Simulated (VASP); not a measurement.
# Cu (R-3m) in VASP: further runs

Runs on Cu. Level: PBEsol. Tasks: single point, relaxation of cell and atoms.

All numbers are computed with VASP 6.6.1; they aren't measurements. Logs are shortened: lines on timing, memory, paths and dates and some standing lists are left out, and cuts for length are marked.

### 1 The cell of the first run

Symmetry: R-3m, No. 166, trigonal system. Conventional cell: a = 2.521 Å, b = 2.521 Å, c = 18.506 Å, α = 90.00°, β = 90.00°, γ = 120.00°. Cu (site symmetry -3m) has 12 Cu at 2.52 Å within 3.3 Å. Cu (site symmetry 3m) has 12 Cu at 2.52 Å within 3.3 Å.

### 2 Single point, PBEsol

File INCAR:

```
PREC     = Accurate       # precision mode
ENCUT    = 520            # plane-wave cutoff, eV
EDIFF    = 1E-7           # SCF threshold, eV
ISMEAR   = 0              # smearing method
SIGMA    = 0.1            # smearing width, eV
LREAL    = F              # projectors in reciprocal space
LASPH    = T              # aspherical terms in the spheres
NELM     = 80             # most SCF steps
ALGO     = Fast           # electronic algorithm
ISIF     = 2              # what is computed and relaxed
LWAVE    = F              # write WAVECAR
LCHARG   = T              # write CHGCAR
GGA      = PS             # functional
LELF     = T              # ELF
LVHAR    = T            
NBANDS   = 24             # bands
```

File KPOINTS:

```
Automatic mesh
0
Gamma
  18 18 18
```

File POSCAR:

```
Cu
1.0
    1.2603544571      0.7276659849      6.1688011207
   -1.2603544571      0.7276659849      6.1688011207
    0.0000000000     -1.4553319704      6.1688011206
Cu
3
Direct
    0.0000000000      0.0000000000      0.0000000000
    0.7776100783      0.7776100783      0.7776100783
    0.2223899217      0.2223899217      0.2223899217
```

Potentials or basis: VASP PAW PBE potentials, release 64 (Cu).

The run is started by

```sh
> cat potpaw_PBE.64/Cu/POTCAR > POTCAR
> mpirun -np 1 vasp_std > vasp.out
```

OUTCAR:

```text
PREC = Accurate
   ENCUT = 520
   EDIFF = 1E-7
   ISMEAR = 0
   LREAL = F
   LASPH = T
   NELM = 80
   ISIF = 2
   GGA = PS

 ion  position               nearest neighbor table
   1  0.000  0.000  0.000-   2 2.52   3 2.52   2 2.52   2 2.52   3 2.52   3 2.52
   2  0.778  0.778  0.778-   1 2.52   1 2.52   1 2.52   3 2.52   3 2.52   3 2.52
   3  0.222  0.222  0.222-   1 2.52   1 2.52   1 2.52   2 2.52   2 2.52   2 2.52

  LATTYP: Found a trigonal (rhomboedric) cell.
 ALAT       =     6.3381462913
 COS(alpha) =     0.9209155897

  Lattice vectors:

 A1 = (   1.2603544571,   0.7276659849,   6.1688011207)
 A2 = (  -1.2603544571,   0.7276659849,   6.1688011207)
 A3 = (   0.0000000000,  -1.4553319704,   6.1688011206)

Analysis of symmetry for initial positions (statically):
=====================================================================
 Subroutine PRICEL returns:
 Original cell was already a primitive cell.

 Routine SETGRP: Setting up the symmetry group for a
 trigonal (rhombohedral) supercell.

 Subroutine GETGRP returns: Found 12 space group operations
 (whereof 12 operations were pure point group operations)
 out of a pool of 12 trial point group operations.

The static configuration has the point symmetry D_3d.

Analysis of symmetry for dynamics (positions and initial velocities):
=====================================================================
 Subroutine PRICEL returns:
 Original cell was already a primitive cell.

 Routine SETGRP: Setting up the symmetry group for a
 trigonal (rhombohedral) supercell.

 Subroutine GETGRP returns: Found 12 space group operations
 (whereof 12 operations were pure point group operations)
 out of a pool of 12 trial point group operations.

The dynamic configuration has the point symmetry D_3d.

 Subroutine INISYM returns: Found 12 space group operations
 (whereof 12 operations are pure point group operations),
 and found     1 'primitive' translations

----------------------------------------------------------------------------------------

                                     Primitive cell

  volume of cell :      33.9451

  direct lattice vectors                    reciprocal lattice vectors
     1.260354457  0.727665985  6.168801121     0.396713795  0.229042816  0.054035351
    -1.260354457  0.727665985  6.168801121    -0.396713795  0.229042816  0.054035351
     0.000000000 -1.455331970  6.168801121     0.000000000 -0.458085633  0.054035351

  length of vectors
     6.338146291  6.338146291  6.338146291     0.461261603  0.461261603  0.461261603

  position of ions in fractional coordinates (direct lattice)
     0.000000000  0.000000000  0.000000000
     0.777610078  0.777610078  0.777610078
     0.222389922  0.222389922  0.222389922

  ion indices of the primitive-cell ions
   primitive index   ion index
                 1           1
                 2           2
                 3           3

----------------------------------------------------------------------------------------

 KPOINTS: Automatic mesh

Automatic generation of k-mesh.
 Grid dimensions read from file:
 generate k-points for:   18   18   18

 Generating k-lattice:

  Cartesian coordinates                     Fractional coordinates (reciprocal lattice)
     0.022039655  0.012724601  0.003001964     0.055555556  0.000000000  0.000000000
    -0.022039655  0.012724601  0.003001964     0.000000000  0.055555556  0.000000000
     0.000000000 -0.025449202  0.003001964     0.000000000  0.000000000  0.055555556

  Length of vectors
     0.025625645  0.025625645  0.025625645

  Shift w.r.t. Gamma in fractional coordinates (k-lattice)
     0.000000000  0.000000000  0.000000000

 Subroutine IBZKPT returns following result:
 ===========================================

 Found    580 irreducible k-points:

 Following reciprocal coordinates:
            Coordinates               Weight
  0.000000  0.000000  0.000000      1.000000
  0.055556 -0.000000  0.000000      6.000000
  0.111111 -0.000000  0.000000      6.000000
  0.166667 -0.000000  0.000000      6.000000
  0.222222  0.000000  0.000000      6.000000
  0.277778  0.000000 -0.000000      6.000000
[... 16 lines left out ...]
 -0.277778  0.055556 -0.000000     12.000000
 -0.222222  0.055556  0.000000     12.000000
 [... further k-points ...]
   k-points           NKPTS =    580   k-points in BZ     NKDIM =    580   number of bands    NBANDS=     24
   number of dos      NEDOS =    301   number of ions     NIONS =      3
   total plane-waves  NPLWV = 110592
   dimension x,y,z NGX =    48 NGY =   48 NGZ =   48
   dimension x,y,z NGXF=    96 NGYF=   96 NGZF=   96
   ions per type =               3
   NGX,Y,Z   is equivalent  to a cutoff of  12.59, 12.59, 12.59 a.u.
   NGXF,Y,Z  is equivalent  to a cutoff of  25.18, 25.18, 25.18 a.u.
 SYSTEM =  unknown system
   PREC   = accura    normal or accurate (medium, high low for compatibility)
   ISTART =      0    job   : 0-new  1-cont  2-samecut
   ICHARG =      2    charge: 1-file 2-atom 10-const
   ISPIN  =      1    spin polarized calculation?
   LNONCOLLINEAR =      F non collinear calculations
   LSORBIT =      F    spin-orbit coupling
   LASPH  =      T    aspherical Exc in radial PAW
   ENCUT  =  520.0 eV  38.22 Ry    6.18 a.u.  11.78 11.78 11.78*2*pi/ulx,y,z
   NELM   =     80;   NELMIN=  2; NELMDL= -5     # of ELM steps
   EDIFF  = 0.1E-06   stopping-criterion for ELM
   LREAL  =      F    real-space projection
   EDIFFG = 0.1E-05   stopping-criterion for IOM
   NSW    =      0    number of steps for IOM
   IBRION =     -1    ionic relax: 0-MD 1-quasi-New 2-CG
   NFREE  =      0    steps in history (QN), initial steepest desc. (CG)
   ISIF   =      2    stress and relaxation
   ISYM   =      2    0-nonsym 1-usesym 2-fastsym
   POTIM  = 0.5000    time-step for ionic-motion
   TEBEG  =    0.0;   TEEND  =   0.0 temperature during run
   PSTRESS=    0.0 pullay stress
   NELECT =      33.0000    total number of electrons
   NUPDOWN=      -1.0000    fix difference up-down
   EMIN   =  10.00;   EMAX   =-10.00  energy-range for DOS
   EFERMI =   0.00;   METHOD = LEGACY
   ISMEAR =     0;   SIGMA  =   0.10  broadening in eV -4-tet -1-fermi 0-gaus
   EFERMI_NEDOS =   21; number of points for ismear=-14 and -15
   IALGO  =     68    algorithm
   IMIX   =      4    mixing-type and parameters
     AMIX     =   0.40;   BMIX     =  1.00
     AMIX_MAG =   1.60;   BMIX_MAG =  1.00
  volume/ion in A,a.u.               =      11.32        76.36
  Fermi-wavevector in a.u.,A,eV,Ry     =   1.621762  3.064686 35.784861  2.630113
  Thomas-Fermi vector in A             =   2.715486
   LORBIT       =      0    0 simple, 1 ext, 2 COOP (PROOUT), +10 PAW based schemes
   GGA     = PS    functional components
   LHFCALC =     F    Hartree Fock is set to
   AEXX    =    0.0000 exact exchange contribution
   IVDW    =     0    specifies the selected vdW correction
   LEPSILON=     F    determine dielectric tensor
   LRPA    =     F    only Hartree local field effects (RPA)
 non-spin polarized calculation
 RMM-DIIS sequential band-by-band and
 Gauss-broadening in eV      SIGMA  =   0.10
  energy-cutoff  :      520.00
  volume of cell :       33.95
 maximum number of plane-waves:       932
   NGX = 23   NGY = 23   NGZ = 23

 number of electron      32.9999981 magnetization

 Free energy of the ion-electron system (eV)
  ---------------------------------------------------
  ext. energy  EPLUGINS =         0.00000000
  ---------------------------------------------------
  free energy    TOTEN  =       -12.91149719 eV

  energy without entropy =      -12.90735154  energy(sigma->0) =      -12.90942436

 E-fermi :   7.8781     XC(G=0): -13.1598

 val. band max:        7.8773751272   @ k =  -0.3889   0.5000   0.1111
 cond. band min:       7.8854946801   @ k =  -0.2222  -0.2778   0.1111
 fundamental gap:      0.0081195529
 Fermi energy:         7.8780612539

 k-point     1 :       0.0000    0.0000    0.0000
  band No.  band energies     occupation
      1      -1.7800      2.00000
      2       1.6768      2.00000
      3       1.6803      2.00000
      4       4.7537      2.00000
      5       4.7537      2.00000
      6       4.7549      2.00000
[... 16 lines left out ...]
     23      30.9887      0.00000
     24      31.0457      0.00000

 k-point     2 :       0.0556   -0.0000    0.0000
  band No.  band energies     occupation
      1      -1.6754      2.00000
      2       1.6770      2.00000
      3       1.8411      2.00000
      4       4.5939      2.00000
      5       4.6533      2.00000
      6       4.7451      2.00000
[... 16 lines left out ...]
     23      29.7111      0.00000
     24      30.0348      0.00000

 k-point     3 :       0.1111   -0.0000    0.0000
  band No.  band energies     occupation
      1      -1.3649      2.00000
      2       1.8309      2.00000
      3       2.1500      2.00000
      4       4.3564      2.00000
      5       4.4536      2.00000
      6       4.6596      2.00000
[... 16 lines left out ...]
     23      28.2030      0.00000
     24      29.2082      0.00000

 k-point     4 :       0.1667   -0.0000    0.0000
  band No.  band energies     occupation
      1      -0.8590      2.00000
      2       2.1088      2.00000
      3       2.5637      2.00000
      4       4.1351      2.00000
      5       4.2394      2.00000
      6       4.5335      2.00000
[... 16 lines left out ...]
     23      26.8176      0.00000
     24      27.8285      0.00000

 k-point     5 :       0.2222    0.0000    0.0000
  band No.  band energies     occupation
      1      -0.1793      2.00000
      2       2.4376      2.00000
      3       2.9940      2.00000
      4       3.9604      2.00000
      5       4.0547      2.00000
      6       4.4048      2.00000
[... 451 lines left out ...]
 k-point    22 :      -0.3333    0.0556    0.0000
  band No.  band energies     occupation
      1       1.9271      2.00000
      2       2.9251      2.00000
      3       3.3129      2.00000
      4       3.6906      2.00000
      5       3.7904      2.00000
      6       4.4471      2.00000
[... 16 lines left out ...]
     23      21.9404      0.00000
     24      22.4168      0.00000

 k-point    23 :      -0.2778    0.0556   -0.0000
  band No.  band energies     occupation
      1       1.1124      2.00000
      2       2.8845      2.00000
      3       3.3187      2.00000
      4       3.7712      2.00000
      5       3.8927      2.00000
      6       4.3390      2.00000
[... 16 lines left out ...]
     23      22.4205      0.00000
     24      23.0224      0.00000

 k-point    24 :      -0.2222    0.0556    0.0000
  band No.  band energies     occupation
      1       0.2699      2.00000
      2       2.7264      2.00000
      3       3.1368      2.00000
      4       3.8791      2.00000
      5       3.9814      2.00000
      6       4.3358      2.00000
[... 16 lines left out ...]
     23      23.6511      0.00000
     24      24.6901      0.00000

 [... further k-points ...]

------------------------ aborting loop because EDIFF is reached ----------------------------------------

  FORCE on cell =-STRESS in cart. coord.  units (eV):
  Direction    XX          YY          ZZ          XY          YZ          ZX
  --------------------------------------------------------------------------------------
  -------------------------------------------------------------------------------------
  Total        0.1638275      0.1638275      0.1525971      0.0000000      0.0000000     -0.0000000
  in kB        7.7325127      7.7325127      7.2024465      0.0000000      0.0000000     -0.0000000
  external PRESSURE =       7.5558239 kB  Pullay stress =       0.0000000 kB

 VOLUME and BASIS-vectors are now :
 -----------------------------------------------------------------------------
  energy-cutoff  :      520.00
  volume of cell :       33.95
      direct lattice vectors                 reciprocal lattice vectors
     1.260354457  0.727665985  6.168801121     0.396713795  0.229042816  0.054035351
    -1.260354457  0.727665985  6.168801121    -0.396713795  0.229042816  0.054035351
     0.000000000 -1.455331970  6.168801121     0.000000000 -0.458085633  0.054035351

 POSITION                                       TOTAL-FORCE (eV/Angst)
 -----------------------------------------------------------------------------------
      0.00000      0.00000      0.00000         0.000000      0.000000     -0.000000
      0.00000     -0.00000     14.39077         0.000000     -0.000000      0.001711
      0.00000     -0.00000      4.11564         0.000000      0.000000     -0.001711
 -----------------------------------------------------------------------------------
    total drift:                               -0.000000     -0.000000      0.000000

  FREE ENERGIE OF THE ION-ELECTRON SYSTEM (eV)
  ---------------------------------------------------
  free  energy   TOTEN  =       -12.9114971869 eV

  energy  without entropy=      -12.9073515366  energy(sigma->0) =      -12.90942436
```

Wall time 24 min (1 thread of Intel Xeon 6975P-C (Granite Rapids), shared host); peak memory 0.6 GiB.

Results:

```
Free energy            : -12.9115 eV
Pressure               : 0.8 GPa
Band gap on the k mesh : zero (an odd number of electrons rules out a gap without spin polarisation)
```

Levels at points of the mesh, in eV from the Fermi level:
| k point | band 15 | band 16 | band 17 | band 18 | band 19 | band 20 |
| --- | --- | --- | --- | --- | --- | --- |
| (0.00, 0.00, 0.00) | -1.88 | -1.88 | -1.79 | -1.79 | 8.93 | 8.97 |
| (0.50, 0.00, 0.00) | -1.52 | -0.37 | 1.09 | 1.35 | 5.55 | 5.76 |
| (0.50, 0.50, 0.00) | -1.50 | -0.25 | 0.43 | 1.65 | 4.59 | 6.86 |
| (0.50, 0.50, 0.50) | -2.13 | -1.67 | -1.67 | -1.09 | 4.03 | 17.13 |

Caveat: the PAW data sets were made with another functional, which shifts forces and pressure a little.

### 3 Relaxation of cell and atoms, PBEsol

This run uses another cell than the first one, of 13.78 Å³/atom.

File INCAR:

```
SYSTEM = Cu
ALGO = Fast
EDIFF = 1E-6
EDIFFG = -0.05
ENCUT = 600
GGA = PS
IBRION = 2
ISIF = 3
ISMEAR = 0
LASPH = .True.
LCHARG = .False.
LREAL = .False.
LWAVE = .False.
NELM = 100
NSW = 80
PREC = Accurate
SIGMA = 0.1
```

File KPOINTS:

```
k-points
0
Gamma
  12 12 12
  0 0 0
```

File POSCAR:

```
Cu
1.0
    1.3459283989      0.7770721234      6.5868449208
   -1.3459283989      0.7770721234      6.5868449208
    0.0000000000     -1.5541442469      6.5868449207
Cu
3
Direct
    0.0000000000      0.0000000000      0.0000000000
    0.7776871195      0.7776871195      0.7776871195
    0.2223128805      0.2223128805      0.2223128805
```

Potentials or basis: VASP PAW PBE potentials, release 64 (Cu).

The run is started by

```sh
> cat potpaw_PBE.64/Cu/POTCAR > POTCAR
> mpirun -np 1 vasp_std > vasp.out
```

Run time: 59 min. Hardware: 1 thread of Intel Xeon 6975P-C (Granite Rapids), shared host; peak memory 0.52 GiB.

It converged, with:

```
Free energy                           : -12.9033 eV
Relaxed volume                        : 11.41 Å³/atom
Relaxed cell                          : a = 6.345 Å, b = 6.345 Å, c = 6.345 Å, α = 23.00°, β = 23.00°, γ = 23.00°
Space group after relaxing (to 0.1 Å) : R-3m (No. 166)
Energy gained by relaxing             : 176.8 meV/atom
Ionic steps                           : 5
Pressure after relaxing               : -0.3 GPa
Largest force after relaxing          : 0.005 eV/Å
Band gap on the k mesh                : zero (an odd number of electrons rules out a gap without spin polarisation)
```

Forces in eV/Å, atoms in the order of the input:
```
Cu   0.000  0.000  0.000
Cu   0.000  0.000 -0.005
Cu   0.000  0.000  0.005
```

Stress tensor (GPa, compression positive):
```
-0.25  0.00  0.00
 0.00 -0.25  0.00
 0.00  0.00 -0.37
```

Step by step:
| step | energy change (eV) | largest force (eV/Å) | pressure (GPa) | volume (Å³) |
| --- | --- | --- | --- | --- |
| 1 | 0.0000 | 0.0055 | -19.37 | 41.33 |
| 2 | -0.4669 | 0.0210 | 11.27 | 32.15 |
| 3 | -0.5307 | 0.0190 | -1.44 | 34.11 |
| 4 | -0.5300 | 0.0190 | 1.08 | 33.88 |
| 5 | -0.5304 | 0.0047 | -0.29 | 34.23 |

Final structure:
```xyz
3
Lattice="1.2651 0.7304 6.1744 -1.2651 0.7304 6.1744 0.0000 -1.4609 6.1744" Properties=species:S:1:pos:R:3 pbc="T T T"
Cu    0.0000    0.0000    0.0000
Cu    0.0000    0.0000   14.4042
Cu    0.0000    0.0000    4.1190
```

Levels at points of the mesh, in eV from the Fermi level:
| k point | band 13 | band 14 | band 15 | band 16 | band 17 | band 18 | band 19 | band 20 |
| --- | --- | --- | --- | --- | --- | --- | --- | --- |
| (0.00, 0.00, 0.00) | -2.35 | -2.35 | -1.83 | -1.83 | -1.74 | -1.74 | 8.97 | 9.01 |
| (0.50, 0.00, 0.00) | -1.49 | -1.48 | -1.48 | -0.32 | 1.12 | 1.37 | 5.54 | 5.75 |
| (0.50, 0.50, 0.00) | -1.50 | -1.49 | -1.45 | -0.20 | 0.46 | 1.66 | 4.57 | 6.87 |
| (0.50, 0.50, 0.50) | -2.20 | -2.09 | -2.09 | -1.62 | -1.62 | -1.00 | 4.07 | 17.20 |

Caveat: the volume moved by over 15 % at a fixed basis, so the end points are rough; the PAW data sets were made with another functional, which shifts forces and pressure a little.

The gap in the log of VASP goes by the Fermi energy; the results here count the filled bands.